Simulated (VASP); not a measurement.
Runs of VASP 6.6.1 on Ir. The structure is that of space group Pm-3m (No. 221), or close to it. The cells are those of the table. This isn't the form of Ir at room conditions, which is fcc.

| task | cell | cutoff (eV) | smearing | gap on the mesh (eV) | pressure (GPa) |
| --- | --- | --- | --- | --- | --- |
| single point | a = 2.570 Å, 1 atom | 500 | tetrahedron | none | (a) |
| electric field gradients | a = 2.467, b = 2.467, c = 2.570 Å, 1 atom | 400 | fermi-dirac 0.05 eV | none | 26.0 |
| single point | a = 2.570 Å, 1 atom | 500 | gaussian 0.2 eV | none | 0.2 |
| single point | a = 2.520, b = 2.520, c = 2.673 Å, 1 atom | 500 | fermi-dirac 0.05 eV | none | 1.8 |

Alike in all rows: level PBE; potentials or basis VASP PAW PBE potentials, release 64 (Ir); no spin polarisation; k mesh 14 × 14 × 14.

Estimate the missing entries.

(a) 0.1.

Caveats: spin-orbit coupling is left out, which moves the levels of the heavy elements; tetrahedron occupations give inexact forces and stress in metals (at least some runs); the stress differs along the axes, from 13 to 33 GPa (at least some runs); the stress differs along the axes, from -11 to 8 GPa (at least some runs).

A k mesh can miss the band edges, and the runs leave out spin-orbit coupling on Ir.

A gap of «none» marks levels without a gap at the run's occupations.

Timing: 4 timed runs behind this needed 14 to 32 s of wall time each, on one MPI rank of AMD EPYC (Zen 3) or Intel Xeon 8481C. Launch command: `mpirun -np 1 vasp_std > vasp.out`. The hosts were shared with other jobs, which can slow a run.
